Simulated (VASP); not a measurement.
# K (Fm-3m) in VASP: a series of runs

Runs on K. Level: PBEsol. Tasks: relaxation of cell and atoms, single point.

Program: VASP 6.6.1. These are calculated values, not measurements. Logs are shortened: lines on timing, memory, paths and dates and some standing lists are left out, and cuts for length are marked.

## 1. The cell of the first run

It takes space group Fm-3m (No. 225, cubic). Conventional cell: a = 6.583 Å, b = 6.583 Å, c = 6.583 Å, α = 90.00°, β = 90.00°, γ = 90.00°.

This isn't the form of K at room conditions, which is bcc.

## 2. Relaxation of cell and atoms, PBEsol

Input file INCAR:

```
SYSTEM = K
PREC = Accurate ; ENCUT = 500
EDIFF = 1E-7 ; ISMEAR = -1
SIGMA = 0.1 ; LREAL = .FALSE.
LASPH = .TRUE. ; NELM = 120
ALGO = Normal ; ISIF = 3
LWAVE = .FALSE. ; LCHARG = .FALSE.
GGA = PS ; IBRION = 2
NSW = 80 ; EDIFFG = -0.01
GGA_COMPAT = .FALSE. ; NELMIN = 4
```

Input file KPOINTS:

```
Automatic mesh
0
G
  8 8 8
  0 0 0
```

Input file POSCAR:

```
K
1.0
    0.0000000000      3.2915437429      3.2915437429
    3.2915437429      0.0000000000      3.2915437429
    3.2915437429      3.2915437429      0.0000000000
K
1
Direct
    0.0000000000      0.0000000000      0.0000000000
```

Potentials or basis: VASP PAW PBE potentials, release 64 (K_sv).

Command:

```bash
> cat potpaw_PBE.64/K_sv/POTCAR > POTCAR
> mpirun -np 1 vasp_std > vasp.out
```

OUTCAR:

```text
SYSTEM = K
   PREC = Accurate
   ENCUT = 500
   EDIFF = 1E-7
   ISMEAR = -1
   LREAL = .FALSE.
   LASPH = .TRUE.
   NELM = 120
   ISIF = 3
   GGA = PS
   IBRION = 2
   NSW = 80
   EDIFFG = -0.01
   NELMIN = 4

 ion  position               nearest neighbor table
   1  0.000  0.000  0.000-

  LATTYP: Found a face centered cubic cell.
 ALAT       =     6.5830874858

  Lattice vectors:

 A1 = (   0.0000000000,   3.2915437429,   3.2915437429)
 A2 = (   3.2915437429,   0.0000000000,   3.2915437429)
 A3 = (   3.2915437429,   3.2915437429,   0.0000000000)

Analysis of symmetry for initial positions (statically):
=====================================================================
 Subroutine PRICEL returns:
 Original cell was already a primitive cell.

 Routine SETGRP: Setting up the symmetry group for a
 face centered cubic supercell.

 Subroutine GETGRP returns: Found 48 space group operations
 (whereof 48 operations were pure point group operations)
 out of a pool of 48 trial point group operations.

The static configuration has the point symmetry O_h .

Analysis of symmetry for dynamics (positions and initial velocities):
=====================================================================
 Subroutine PRICEL returns:
 Original cell was already a primitive cell.

 Routine SETGRP: Setting up the symmetry group for a
 face centered cubic supercell.

 Subroutine GETGRP returns: Found 48 space group operations
 (whereof 48 operations were pure point group operations)
 out of a pool of 48 trial point group operations.

The dynamic configuration has the point symmetry O_h .

 Subroutine INISYM returns: Found 48 space group operations
 (whereof 48 operations are pure point group operations),
 and found     1 'primitive' translations

----------------------------------------------------------------------------------------

                                     Primitive cell

  volume of cell :      71.3229

  direct lattice vectors                    reciprocal lattice vectors
     0.000000000  3.291543743  3.291543743    -0.151904407  0.151904407  0.151904407
     3.291543743  0.000000000  3.291543743     0.151904407 -0.151904407  0.151904407
     3.291543743  3.291543743  0.000000000     0.151904407  0.151904407 -0.151904407

  length of vectors
     4.654945802  4.654945802  4.654945802     0.263106151  0.263106151  0.263106151

  position of ions in fractional coordinates (direct lattice)
     0.000000000  0.000000000  0.000000000

  ion indices of the primitive-cell ions
   primitive index   ion index
                 1           1

----------------------------------------------------------------------------------------

 KPOINTS: Automatic mesh

Automatic generation of k-mesh.
 Grid dimensions read from file:
 generate k-points for:    8    8    8

 Generating k-lattice:

  Cartesian coordinates                     Fractional coordinates (reciprocal lattice)
    -0.018988051  0.018988051  0.018988051     0.125000000  0.000000000  0.000000000
     0.018988051 -0.018988051  0.018988051     0.000000000  0.125000000  0.000000000
     0.018988051  0.018988051 -0.018988051     0.000000000  0.000000000  0.125000000

  Length of vectors
     0.032888269  0.032888269  0.032888269

  Shift w.r.t. Gamma in fractional coordinates (k-lattice)
     0.000000000  0.000000000  0.000000000

 Subroutine IBZKPT returns following result:
 ===========================================

 Found     29 irreducible k-points:

 Following reciprocal coordinates:
            Coordinates               Weight
  0.000000  0.000000  0.000000      1.000000
  0.125000  0.000000  0.000000      8.000000
  0.250000  0.000000  0.000000      8.000000
  0.375000  0.000000  0.000000      8.000000
  0.500000  0.000000  0.000000      4.000000
  0.125000  0.125000  0.000000      6.000000
[... 16 lines left out ...]
  0.500000  0.250000  0.125000     48.000000
 -0.375000  0.250000  0.125000     24.000000
 [... further k-points ...]
   k-points           NKPTS =     29   k-points in BZ     NKDIM =     29   number of bands    NBANDS=      8
   number of dos      NEDOS =    301   number of ions     NIONS =      1
   total plane-waves  NPLWV =  46656
   dimension x,y,z NGX =    36 NGY =   36 NGZ =   36
   dimension x,y,z NGXF=    72 NGYF=   72 NGZF=   72
   ions per type =               1
   NGX,Y,Z   is equivalent  to a cutoff of  12.86, 12.86, 12.86 a.u.
   NGXF,Y,Z  is equivalent  to a cutoff of  25.71, 25.71, 25.71 a.u.
 SYSTEM =  K
   PREC   = accura    normal or accurate (medium, high low for compatibility)
   ISTART =      0    job   : 0-new  1-cont  2-samecut
   ICHARG =      2    charge: 1-file 2-atom 10-const
   ISPIN  =      1    spin polarized calculation?
   LNONCOLLINEAR =      F non collinear calculations
   LSORBIT =      F    spin-orbit coupling
   LASPH  =      T    aspherical Exc in radial PAW
   ENCUT  =  500.0 eV  36.75 Ry    6.06 a.u.   8.49  8.49  8.49*2*pi/ulx,y,z
   NELM   =    120;   NELMIN=  4; NELMDL= -5     # of ELM steps
   EDIFF  = 0.1E-06   stopping-criterion for ELM
   LREAL  =      F    real-space projection
   EDIFFG = -.1E-01   stopping-criterion for IOM
   NSW    =     80    number of steps for IOM
   IBRION =      2    ionic relax: 0-MD 1-quasi-New 2-CG
   NFREE  =      1    steps in history (QN), initial steepest desc. (CG)
   ISIF   =      3    stress and relaxation
   ISYM   =      2    0-nonsym 1-usesym 2-fastsym
   POTIM  = 0.5000    time-step for ionic-motion
   TEBEG  =    0.0;   TEEND  =   0.0 temperature during run
   PSTRESS=    0.0 pullay stress
   NELECT =       9.0000    total number of electrons
   NUPDOWN=      -1.0000    fix difference up-down
   EMIN   =  10.00;   EMAX   =-10.00  energy-range for DOS
   EFERMI =   0.00;   METHOD = LEGACY
   ISMEAR =    -1;   SIGMA  =   0.10  broadening in eV -4-tet -1-fermi 0-gaus
   EFERMI_NEDOS =   21; number of points for ismear=-14 and -15
   IALGO  =     38    algorithm
   IMIX   =      4    mixing-type and parameters
     AMIX     =   0.40;   BMIX     =  1.00
     AMIX_MAG =   1.60;   BMIX_MAG =  1.00
  volume/ion in A,a.u.               =      71.32       481.31
  Fermi-wavevector in a.u.,A,eV,Ry     =   0.821131  1.551714  9.173822  0.674257
  Thomas-Fermi vector in A             =   1.932236
   LORBIT       =      0    0 simple, 1 ext, 2 COOP (PROOUT), +10 PAW based schemes
   GGA     = PS    functional components
   LHFCALC =     F    Hartree Fock is set to
   AEXX    =    0.0000 exact exchange contribution
   IVDW    =     0    specifies the selected vdW correction
   LEPSILON=     F    determine dielectric tensor
   LRPA    =     F    only Hartree local field effects (RPA)
 conjugate gradient relaxation of ions
 non-spin polarized calculation
  energy-cutoff  :      500.00
  volume of cell :       71.32
 maximum number of plane-waves:      1837
 NGX is ok and might be reduce to    36

 number of electron       9.0000000 magnetization

 Free energy of the ion-electron system (eV)
  ---------------------------------------------------
  ext. energy  EPLUGINS =         0.00000000
  ---------------------------------------------------
  free energy    TOTEN  =        -1.14469665 eV

  energy without entropy =       -1.11779482  energy(sigma->0) =       -1.13124573

 E-fermi :  -0.1256     XC(G=0):  -5.7731

 val. band max:       -0.2511673943   @ k =  -0.3750   0.1250   0.0000
 cond. band min:      -0.0467933394   @ k =   0.5000   0.3750   0.1250
 fundamental gap:      0.2043740549
 Fermi energy:        -0.1256259226

 k-point     1 :       0.0000    0.0000    0.0000
  band No.  band energies     occupation
      1     -32.0698      2.00000
      2     -15.5784      2.00000
      3     -15.5784      2.00000
      4     -15.5784      2.00000
      5      -2.3043      2.00000
      6       4.1412      0.00000
      7       4.1412      0.00000
      8       4.1412      0.00000

 k-point     2 :       0.1250    0.0000    0.0000
  band No.  band energies     occupation
      1     -32.0692      2.00000
      2     -15.5896      2.00000
      3     -15.5799      2.00000
      4     -15.5799      2.00000
      5      -2.1166      2.00000
      6       3.6549      0.00000
      7       4.2069      0.00000
      8       4.2069      0.00000

 k-point     3 :       0.2500    0.0000    0.0000
  band No.  band energies     occupation
      1     -32.0676      2.00000
      2     -15.6164      2.00000
      3     -15.5836      2.00000
      4     -15.5836      2.00000
      5      -1.5726      2.00000
      6       2.6588      0.00000
      7       4.2014      0.00000
      8       4.2014      0.00000

 k-point     4 :       0.3750    0.0000    0.0000
  band No.  band energies     occupation
      1     -32.0661      2.00000
      2     -15.6430      2.00000
      3     -15.5873      2.00000
      4     -15.5873      2.00000
      5      -0.7285      1.99519
      6       1.5131      0.00000
      7       4.0146      0.00000
      8       4.0146      0.00000

 k-point     5 :       0.5000    0.0000    0.0000
  band No.  band energies     occupation
      1     -32.0654      2.00000
      2     -15.6538      2.00000
      3     -15.5888      2.00000
      4     -15.5888      2.00000
      5       0.2207      0.06078
      6       0.4605      0.00568
      7       3.9229      0.00000
      8       3.9229      0.00000
[... 177 lines left out ...]
 k-point    22 :       0.3750    0.2500    0.1250
  band No.  band energies     occupation
      1     -32.0665      2.00000
      2     -15.6230      2.00000
      3     -15.5974      2.00000
      4     -15.5883      2.00000
      5      -1.1083      1.99989
      6       2.5889      0.00000
      7       3.2638      0.00000
      8       4.3663      0.00000

 k-point    23 :       0.5000    0.2500    0.1250
  band No.  band energies     occupation
      1     -32.0652      2.00000
      2     -15.6373      2.00000
      3     -15.6057      2.00000
      4     -15.5927      2.00000
      5      -0.2957      1.69135
      6       1.7782      0.00000
      7       2.8560      0.00000
      8       4.1112      0.00000

 k-point    24 :      -0.3750    0.2500    0.1250
  band No.  band energies     occupation
      1     -32.0647      2.00000
      2     -15.6434      2.00000
      3     -15.6083      2.00000
      4     -15.5950      2.00000
      5       0.7026      0.00051
      6       0.7258      0.00040
      7       2.8050      0.00000
      8       3.9744      0.00000

 [... further k-points ...]

------------------------ aborting loop because EDIFF is reached ----------------------------------------

  FORCE on cell =-STRESS in cart. coord.  units (eV):
  Direction    XX          YY          ZZ          XY          YZ          ZX
  --------------------------------------------------------------------------------------
  -------------------------------------------------------------------------------------
  Total       -0.0029736     -0.0029736     -0.0029736      0.0000000     -0.0000000     -0.0000000
  in kB       -0.0667992     -0.0667992     -0.0667992      0.0000000     -0.0000000     -0.0000000
  external PRESSURE =      -0.0667992 kB  Pullay stress =       0.0000000 kB

 VOLUME and BASIS-vectors are now :
 -----------------------------------------------------------------------------
  energy-cutoff  :      500.00
  volume of cell :       71.32
      direct lattice vectors                 reciprocal lattice vectors
     0.000000000  3.291543743  3.291543743    -0.151904407  0.151904407  0.151904407
     3.291543743  0.000000000  3.291543743     0.151904407 -0.151904407  0.151904407
     3.291543743  3.291543743  0.000000000     0.151904407  0.151904407 -0.151904407

 POSITION                                       TOTAL-FORCE (eV/Angst)
 -----------------------------------------------------------------------------------
      0.00000      0.00000      0.00000         0.000000      0.000000     -0.000000
 -----------------------------------------------------------------------------------
    total drift:                               -0.000000      0.000000      0.000000

  FREE ENERGIE OF THE ION-ELECTRON SYSTEM (eV)
  ---------------------------------------------------
  free  energy   TOTEN  =        -1.1446966453 eV

  energy  without entropy=       -1.1177948223  energy(sigma->0) =       -1.13124573

 reached required accuracy - stopping structural energy minimisation
```

It took 15 s on 1 thread of Intel Xeon 8481C, shared host; peak memory 0.2 GiB.

What came out:

* Free energy: -1.1447 eV
* Pressure after relaxing: 0.0 GPa
* Band gap on the k mesh: zero (an odd number of electrons rules out a gap without spin polarisation)

Final structure:
```
K
1.0
     0.00000    3.29154    3.29154
     3.29154    0.00000    3.29154
     3.29154    3.29154    0.00000
K
1
Cartesian
  0.0000 0.0000 0.0000
```

Levels at points of the mesh, in eV from the Fermi level:
| k point | band 1 | band 2 | band 3 | band 4 | band 5 | band 6 | band 7 | band 8 |
| --- | --- | --- | --- | --- | --- | --- | --- | --- |
| (0.00, 0.00, 0.00) | -31.94 | -15.45 | -15.45 | -15.45 | -2.18 | 4.27 | 4.27 | 4.27 |
| (0.50, 0.00, 0.00) | -31.94 | -15.53 | -15.46 | -15.46 | 0.35 | 0.59 | 4.05 | 4.05 |
| (0.50, 0.50, 0.00) | -31.94 | -15.52 | -15.48 | -15.48 | 0.93 | 1.44 | 2.35 | 5.05 |

Caveat: the PAW data sets were made with another functional, which shifts forces and pressure a little.

## 3. Single point, PBEsol

Input file INCAR:

```
PREC = Accurate
ENCUT = 500
EDIFF = 1E-6
ISMEAR = -1
SIGMA = 0.1
LREAL = F
LASPH = T
NELM = 120
ALGO = Normal
ISIF = 2
LWAVE = F
LCHARG = T
GGA = PS
LELF = T
LVHAR = T
NBANDS = 10
GGA_COMPAT = F
```

Input file KPOINTS:

```
regular mesh
0
Gamma
  8 8 8
```

POSCAR is that of step 2.

Potentials or basis: VASP PAW PBE potentials, release 64 (K_sv).

Command:

```bash
> cat potpaw_PBE.64/K_sv/POTCAR > POTCAR
> mpirun -np 1 vasp_std > vasp.out
```

Wall time 19 s (1 thread of Intel Xeon 8481C, shared host); peak memory 0.2 GiB.

The run converged. Its results:

```
Free energy            : -1.1447 eV
Pressure               : 0.0 GPa
Band gap on the k mesh : zero (an odd number of electrons rules out a gap without spin polarisation)
```

Levels at points of the mesh, in eV from the Fermi level:
```tsv
k point	band 2	band 3	band 4	band 5	band 6	band 7	band 8	band 9
(0.00, 0.00, 0.00)	-15.45	-15.45	-15.45	-2.18	4.27	4.27	4.27	5.55
(0.50, 0.00, 0.00)	-15.53	-15.46	-15.46	0.35	0.59	4.05	4.05	6.29
(0.50, 0.50, 0.00)	-15.52	-15.48	-15.48	0.93	1.44	2.35	5.05	5.05
```

Caveat: the PAW data sets were made with another functional, which shifts forces and pressure a little.

The gap in the log of VASP goes by the Fermi energy; the results here count the filled bands.